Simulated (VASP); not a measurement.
Here is a VASP 6.6.1 calculation.

INCAR

```
PREC = Accurate ; ENCUT = 500
EDIFF = 1E-8 ; ISMEAR = 0
SIGMA = 0.01 ; LREAL = F
LASPH = T ; NELM = 120
ALGO = Normal ; ISIF = 3
LWAVE = F ; LCHARG = F
GGA = CA ; IBRION = 6
NFREE = 2 ; POTIM = 0.015
NSW = 1 ; GGA_COMPAT = F
```

File KPOINTS:

```
regular mesh
0
Gamma
  7 7 7
```

The input POSCAR:

```
BAs
1.0
    0.0000000000      2.3885000000      2.3885000000
    2.3885000000      0.0000000000      2.3885000000
    2.3885000000      2.3885000000      0.0000000000
As B
1 1
Direct
    0.7500000000      0.7500000000      0.7500000000
    0.0000000000      0.0000000000      0.0000000000
```

Potentials or basis: VASP PAW LDA potentials, release 64 (As, B).

Run with:

```console
$ cat potpaw_LDA.64/As/POTCAR potpaw_LDA.64/B/POTCAR > POTCAR
$ mpirun -np 1 vasp_std > vasp.out
```

(1) Predict the elastic constants C11, C12, C44.

(2) Predict the Voigt bulk modulus.

(3) Estimate the highest phonon frequency at Γ, LO-TO splitting left out.

Answers

(1) 273, 66, 148 GPa.

(2) 135 GPa.

(3) 685 cm⁻¹.

Note on the elastic constants: the cell is under a tension of 3.1 GPa (a pressure of −3.1 GPa), the mean of the first three numbers on the first "in kB" line of OUTCAR. By convention, VASP's IBRION = 6 tables give the curvature of the energy in logarithmic strain, while the moduli and stability follow from the slopes of stress against strain. In a stressed cell the two differ by the pressure in the nine constants of the upper-left block (C11, C12, …, C33). So 3.1 GPa was taken from those nine, and the others, such as C44, are unchanged. That makes C11 273 GPa in place of 276, and the Voigt bulk modulus 135 GPa in place of 138.

Caveat: the cell is under stress, which shifts elastic constants.

Time and hardware: the LDA elastic-constant run behind this (2 atoms in its input) took 3.9 min of wall time on one MPI rank of Intel Xeon Platinum 8259CL (Skylake/Cascade Lake). The host was shared with other jobs.
